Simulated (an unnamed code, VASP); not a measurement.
## Na3Cl: VASP beside the unnamed code

```
Na Cl
1.0
     3.49566    0.00000    0.00000
     0.00000    3.49566    0.00000
     0.00000    0.00000    8.94289
Na Cl
3 1
Direct
  0.00000 0.00000 0.50000
  0.50000 0.50000 0.81672
  0.50000 0.50000 0.18328
  0.00000 0.00000 0.00000
```

Alike in both runs: task single point; functional r2SCAN; k mesh 12 × 12 × 6; occupations gaussian, width 0.1 eV; no spin polarisation.

|  | VASP | unnamed code |
| --- | --- | --- |
| version | VASP 6.6.1 | unnamed code |
| potentials or method | VASP PAW PBE potentials, release 64 (Na_pv, Cl) | scalar-relativistic, plane waves, PAW |
| plane-wave cutoff (eV) | 520 | 500 |
| valence electrons in the cell | 28 | 34 |

```csv
,VASP,unnamed code,unnamed code less VASP
gap on the k mesh at the Fermi level (eV),none,none,-
pressure (GPa),0.8,0.9,+0.15
"traceless stress, the component that is largest in VASP (GPa)",0.87,0.81,-0.061
rms of the force components (eV/Å),0.029,0.022,-0.0067
```

VASP's potentials were made for PBE, not for r2SCAN. Atom by atom the forces differ by 0.007 eV/Å (rms over components). A gap of «none» marks a metal or a gap that the smearing closes. VASP's potentials hold 28 valence electrons a cell and the unnamed code's 34, so a difference there can come from the potentials and not from the codes.

How long it took:

|  | VASP | unnamed code |
| --- | --- | --- |
| wall time | not given | 83 s |
| run on | 1 core | 1 thread |
| processor | AMD EPYC 9R45 (Zen 5) | not recorded |
| launch command | `mpirun -np 1 vasp_std > vasp.out` | `dft run input.yaml --threads 1 --pin off --max-ram 1331MiB --backend cpu --events-out ev --progress --plain --runs-dir out` |

Each time is that of a single run on a shared host, so it is rough. A run may also have computed things that aren't shown. The unnamed code was a development build. These times show the scale of the cost.
